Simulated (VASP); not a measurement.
# CuSi7O16 (a cell with a defect) in VASP: further runs, part 2 of 2

VASP 6.6.1. Earlier steps stand in the parts before.

## 4. Single point, PBE

The input, INCAR:

```
  ALGO = Normal
  EDIFF = 1E-6
  ENCUT = 520
  GGA = PE
  GGA_COMPAT = False
  ISIF = 2
  ISMEAR = -1
  LASPH = True
  LCHARG = True
  LELF = True
  LREAL = False
  LVHAR = True
  LWAVE = False
  NBANDS = 86
  NELECT = 138.0
  NELM = 120
  PREC = Accurate
  SIGMA = 0.01
```

The input, KPOINTS:

```
k-points
0
Gamma
  1 1 1
```

The input, POSCAR:

```
CuSi7O16
1.0
    0.0000000000      5.0813926894      7.0944098913
    5.0813926894      0.0000000000      7.0944098913
    5.0813926894      5.0813926894      0.0000000000
Si Cu O
7 1 16
Direct
    0.2564601476      0.2528763732      0.4504846702
    0.7461050224      0.7460990598      0.9586862067
    0.0638039872      0.6935093738      0.1369150949
    0.5914365446      0.1535640005      0.6203697048
    0.4108064037      0.8456358789      0.3651988265
    0.9391549574      0.3043695460      0.8930834765
    0.0011579988     -0.0008048442      0.3094230215
    0.5014945281      0.5000139420      0.7221948213
    0.1345785156      0.2283652233      0.6890984347
    0.5342199187      0.7910855143      0.1289322756
    0.4486032623      0.2985817054      0.7836493236
    0.9474105010      0.8649816682      0.2823736923
    0.4688132767      0.2081700941      0.4520421747
    0.8702182912      0.7698491609      1.0485113778
    0.2051103418      0.8488154927      0.4150988775
    0.7519047113      0.3176521522      0.8959124922
    0.0544848125      0.1331186965      0.0940972561
    0.5534412283      0.7021498781      0.5307653806
    0.3129477122      0.0925142384      0.3332551465
    0.8924336064      0.5162134145      0.9102485587
    0.2531089028      0.6783512621      0.9685219977
    0.7974904474      0.1498147247      0.4685615727
    0.1079947754      0.4825192327      0.3195737878
    0.6884956734      0.9068623930      0.7379593875
```

Potentials or basis: VASP PAW PBE potentials, release 64 (Si, Cu, O).

Started as:

```console
> cat potpaw_PBE.64/Si/POTCAR potpaw_PBE.64/Cu/POTCAR potpaw_PBE.64/O/POTCAR > POTCAR
> mpirun -np 1 vasp_gam > vasp.out
```

OUTCAR:

```text
EDIFF = 1E-6
   ENCUT = 520
   GGA = PE
   ISIF = 2
   ISMEAR = -1
   LASPH = True
   LREAL = False
   NELECT = 138.0
   NELM = 120
   PREC = Accurate

 ion  position               nearest neighbor table
   1  0.256  0.253  0.450-  23 1.61   9 1.62  19 1.62  13 1.63   4 3.08   5 3.10
   2  0.746  0.746  0.959-  20 1.61  14 1.62  24 1.62  10 1.63   5 3.09   4 3.10
   3  0.064  0.694  0.137-  21 1.55  14 1.66  23 1.66  12 1.66   7 3.03
[... 327 lines left out ...]
  Total       23.4899466     23.4148828     23.4612543     -1.6164530     -1.1480819      0.9639532
  in kB      102.7261054    102.3978365    102.6006282     -7.0690634     -5.0207856      4.2155546
  external PRESSURE =     102.5748567 kB  Pullay stress =       0.0000000 kB

 VOLUME and BASIS-vectors are now :
 -----------------------------------------------------------------------------
  energy-cutoff  :      520.00
  volume of cell :      366.36
      direct lattice vectors                 reciprocal lattice vectors
     0.000000000  5.081392689  7.094409891    -0.098398221  0.098398221  0.070478025
     5.081392689  0.000000000  7.094409891     0.098398221 -0.098398221  0.070478025
     5.081392689  5.081392689  0.000000000     0.098398221  0.098398221 -0.070478025

 POSITION                                       TOTAL-FORCE (eV/Angst)
 -----------------------------------------------------------------------------------
      3.57405      3.59226      3.61344         0.011626     -0.010853     -0.013174
      8.66268      8.66271     10.58631        -0.016689      0.025100     -0.007193
      4.21971      1.01993      5.37269         0.073632     -0.043720     -0.150478
      3.93266      6.15766      5.28534        -0.097012     -0.050430      0.043492
      6.15273      3.94319      8.91372        -0.051497     -0.116160     -0.042109
      6.08473      9.31032      8.82207        -0.029076      0.059303      0.138065
[... 16 lines left out ...]
      4.07575      2.17264      4.18935        -0.020644      0.009188      0.010831
      8.35799      7.24838     11.31812         0.021976     -0.002216     -0.016756
 -----------------------------------------------------------------------------------
    total drift:                                0.001247      0.000877      0.000475

  FREE ENERGIE OF THE ION-ELECTRON SYSTEM (eV)
  ---------------------------------------------------
  free  energy   TOTEN  =      -173.2917442520 eV

  energy  without entropy=     -173.2917442520  energy(sigma->0) =     -173.29174425
```

OSZICAR:

```text
N       E                     dE             d eps       ncg     rms          rms(c)
DAV:   1     0.186553255454E+04    0.18655E+04   -0.73785E+04   172   0.166E+03
DAV:   2     0.462400108985E+02   -0.18193E+04   -0.17278E+04   218   0.440E+02
DAV:   3    -0.192337757503E+03   -0.23858E+03   -0.23574E+03   202   0.187E+02
DAV:   4    -0.203278090244E+03   -0.10940E+02   -0.10894E+02   264   0.459E+01
DAV:   5    -0.203443789574E+03   -0.16570E+00   -0.16532E+00   224   0.448E+00    0.407E+01
DAV:   6    -0.174246538014E+03    0.29197E+02   -0.15035E+02   256   0.498E+01    0.195E+01
DAV:   7    -0.173699499675E+03    0.54704E+00   -0.16411E+01   256   0.596E+01    0.105E+01
DAV:   8    -0.173788474797E+03   -0.88975E-01   -0.19535E+01   264   0.217E+01    0.648E+00
DAV:   9    -0.173288505186E+03    0.49997E+00   -0.20319E+00   256   0.180E+01    0.215E+00
DAV:  10    -0.173290551545E+03   -0.20464E-02   -0.81953E-01   272   0.581E+00    0.108E+00
DAV:  11    -0.173291801828E+03   -0.12503E-02   -0.30667E-01   256   0.327E+00    0.527E-01
DAV:  12    -0.173291470240E+03    0.33159E-03   -0.62162E-02   272   0.184E+00    0.250E-01
DAV:  13    -0.173291600988E+03   -0.13075E-03   -0.65769E-03   256   0.435E-01    0.703E-02
DAV:  14    -0.173291739112E+03   -0.13812E-03   -0.53942E-04   240   0.836E-02    0.591E-02
DAV:  15    -0.173291731483E+03    0.76290E-05   -0.42925E-04   248   0.128E-01    0.148E-02
DAV:  16    -0.173291745001E+03   -0.13518E-04   -0.53281E-05   248   0.296E-02    0.116E-02
DAV:  17    -0.173291744252E+03    0.74895E-06   -0.60047E-06   168   0.155E-02
   1 F= -.17329174E+03 E0= -.17329174E+03  d E =-.532245E-12
```

Wall time 3.3 min (1 thread of Intel Xeon (Emerald Rapids), shared host); peak memory 0.55 GiB.

What came out:

```
Free energy   : -173.2917 eV
Largest force : 0.181 eV/Å
```

Forces in eV/Å, atoms in the order of the input:
```
Si   0.012 -0.011 -0.013
Si  -0.017  0.025 -0.007
Si   0.074 -0.044 -0.150
Si  -0.097 -0.050  0.043
Si  -0.051 -0.116 -0.042
Si  -0.029  0.059  0.138
Si   0.005  0.027 -0.020
Cu  -0.007 -0.002 -0.013
O    0.020 -0.013 -0.011
O    0.065  0.029  0.009
O    0.090  0.001  0.025
O    0.002 -0.018  0.044
O    0.030  0.046 -0.016
O   -0.005  0.050  0.020
O   -0.001  0.043  0.042
O    0.017 -0.133 -0.102
O   -0.004  0.009 -0.019
O   -0.002  0.101 -0.039
O   -0.007  0.006  0.020
O    0.015 -0.029  0.011
O   -0.140  0.012  0.114
O    0.030  0.002 -0.026
O   -0.021  0.009  0.011
O    0.022 -0.002 -0.017
```

Caveat: the k points lie up to 0.98 Å⁻¹ apart, too coarse for converged energies, forces and pressures; the cell carries a net charge on a neutralising background, which shifts energy and pressure; the cell is charged against a uniform background, so pressure and absolute levels hang on convention.
